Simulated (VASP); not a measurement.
Crystal: Ba3Mg.

```
Mg Ba
1.0
     0.00000    4.71000    4.71000
     4.71000    0.00000    4.71000
     4.71000    4.71000    0.00000
Mg Ba
1 3
Direct
  0.00000 0.00000 0.00000
  0.50000 0.50000 0.50000
  0.25000 0.25000 0.25000
  0.75000 0.75000 0.75000
```

```yaml
Program: VASP 6.6.1
Task: relaxation of cell and atoms
Functional: PBEsol
Potentials_or_basis: VASP PAW PBE potentials, release 64 (Mg, Ba_sv)
Cutoff: 600 eV
k_mesh: 3 × 3 × 3
Occupations: fermi-dirac, width 0.1 eV
Spin: no spin polarisation
```

At the start: pressure -1.3 GPa; volume 52.24 Å³/atom.

Task: How do energy, volume and symmetry change on relaxing?

Result: Over 4 steps the energy falls by 28.1 meV/atom and the volume is 45.95 Å³/atom (-12.0 %); space group Fm-3m (No. 225, to 0.1 Å) before and after.

The path:
| step | energy change (eV) | largest force (eV/Å) | pressure (GPa) | volume (Å³) |
| --- | --- | --- | --- | --- |
| 1 | 0.0000 | 0.0000 | -1.31 | 208.97 |
| 2 | -0.0825 | 0.0000 | -0.74 | 196.28 |
| 3 | -0.1119 | 0.0000 | -0.11 | 185.46 |
| 4 | -0.1125 | 0.0000 | 0.00 | 183.80 |

Final structure:
```cif
data_structure
_symmetry_space_group_name_H-M 'P 1'
_symmetry_Int_Tables_number 1
_cell_length_a 6.3820
_cell_length_b 6.3820
_cell_length_c 6.3820
_cell_angle_alpha 60.000
_cell_angle_beta 60.000
_cell_angle_gamma 60.000
_cell_volume 183.80
loop_
_atom_site_label
_atom_site_type_symbol
_atom_site_fract_x
_atom_site_fract_y
_atom_site_fract_z
_atom_site_occupancy
Mg1 Mg 0.00000 0.00000 0.00000 1
Ba1 Ba 0.50000 0.50000 0.50000 1
Ba2 Ba 0.25000 0.25000 0.25000 1
Ba3 Ba 0.75000 0.75000 0.75000 1
```

Caveat: the k points lie up to 0.40 Å⁻¹ apart in the final cell; the PAW data sets were made with another functional, which shifts forces and pressure a little.

Cost: the PBEsol cell relaxation behind this (4 atoms in its input) took 91 s on one MPI rank of Intel Xeon Platinum 8488C (Sapphire Rapids). Command: `mpirun -np 1 vasp_std > vasp.out`. The host was shared with other jobs, which can slow a run.
